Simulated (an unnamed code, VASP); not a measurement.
## Two plane-wave programs on Si

```
CELL_PARAMETERS angstrom
4.72207 2.72629 1.88753
-4.72207 2.72629 1.88753
0.00000 -5.45257 1.88753
ATOMIC_POSITIONS crystal
Si 0.01983 0.71792 0.52171
Si 0.98017 0.28208 0.47829
Si 0.71400 0.71400 0.71400
Si 0.28208 0.47829 0.98017
Si 0.47829 0.98017 0.28208
Si 0.71792 0.52171 0.01983
Si 0.28600 0.28600 0.28600
Si 0.52171 0.01983 0.71792
```

Alike in both runs: task single point; functional PBE; k mesh 6 × 6 × 6; occupations gaussian, width 0.15 eV; no spin polarisation.

```csv
,VASP,unnamed code
version,VASP 6.6.1,unnamed code
potentials or method,"VASP PAW PBE potentials, release 64 (Si)","scalar-relativistic, plane waves, PAW"
plane-wave cutoff (eV),520,420
valence electrons in the cell,32,32
```

```tsv
	VASP	unnamed code	unnamed code less VASP
gap on the k mesh at the Fermi level (eV)	none	none	-
pressure (GPa)	-0.1	0.0	+0.08
rms of the force components (eV/Å)	0.002	0.003	+0.0009
```

Atom by atom the forces differ by 0.001 eV/Å (rms over components). A gap of «none» marks a metal or a gap that the smearing closes.

Time and hardware:

- unnamed code: 4.7 s of wall time on 2 threads of an Intel Xeon Platinum 8559C (Emerald Rapids), started by `dft run input.yaml --threads 2 --pin off --max-ram 5120MiB --backend cpu --events-out ev --progress --plain --runs-dir out`.

Each run was timed once on a shared host, so it is rough. A time includes anything else that the run computed. The unnamed code was a development build. These times show the scale of the cost.
